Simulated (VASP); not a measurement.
Set up this calculation in VASP 6.6.1, as the native input.

```yaml
Task: single point
Functional: PBE
Potentials_or_basis: VASP PAW PBE potentials, release 64 (Tl_d, N_h, C_h)
Cutoff: 1000 eV
k_mesh: 1 × 1 × 1
Occupations: gaussian, width 0.01 eV
Spin: non-collinear spin, zero start, spin-orbit coupling
Starting_moments: "[[0.0, 0.0, 0.0], [0.0, 0.0, 0.0], [0.0, 0.0, 0.0]] μB"
Dipole_correction: no
Further_INCAR_settings: ALGO = Normal; EDIFF = 1e-06; NBANDS = 35; NELMDL = -8
```

The structure of TlNC lies in POSCAR:

```
TlCN
1.0
    9.0000000000      0.0000000000      0.0000000000
    0.0000000000      9.0000000000      0.0000000000
    0.0000000000      0.0000000000     12.5000000000
Tl N C
1 1 1
Direct
    0.5000000000      0.5000000000      0.3600000000
    0.5000000000      0.5000000000      0.5442240000
    0.5000000000      0.5000000000      0.6398048000
```

One way to write it, as run:

INCAR

```
ALGO     = Normal         # electronic algorithm
EDIFF    = 1E-6           # SCF threshold, eV
ENCUT    = 1000           # plane-wave cutoff, eV
GGA      = PE             # functional
GGA_COMPAT= F            
ISIF     = 2              # what is computed and relaxed
ISMEAR   = 0              # smearing method
LASPH    = T              # aspherical terms in the spheres
LCHARG   = F              # write CHGCAR
LORBIT   = 11             # projections on sites
LORBMOM  = T            
LREAL    = F              # projectors in reciprocal space
LSORBIT  = T              # spin-orbit coupling
LWAVE    = F              # write WAVECAR
MAGMOM   = 0 0 0 0 0 0 0 0 0 # initial moments
NBANDS   = 35             # bands
NELM     = 200            # most SCF steps
NELMDL   = -8           
PREC     = Accurate       # precision mode
SIGMA    = 0.01           # smearing width, eV
```

KPOINTS

```
k-points
0
Gamma
  1 1 1
```

Potentials or basis: VASP PAW PBE potentials, release 64 (Tl_d, N_h, C_h).

Command:

```console
$ cat potpaw_PBE.64/Tl_d/POTCAR potpaw_PBE.64/N_h/POTCAR potpaw_PBE.64/C_h/POTCAR > POTCAR
$ mpirun -np 1 vasp_ncl > vasp.out
```

It gave:

```
Largest force                                         : 0.938 eV/Å
Net moment                                            : 0.00 μB per cell
Valence electrons inside the program's atomic spheres : Tl 11.13; N 2.29; C 1.41
```

It took 36 min on 1 thread of AMD EPYC 7R13 Processor (Zen 3) (shared host), peak memory 6.4 GiB.
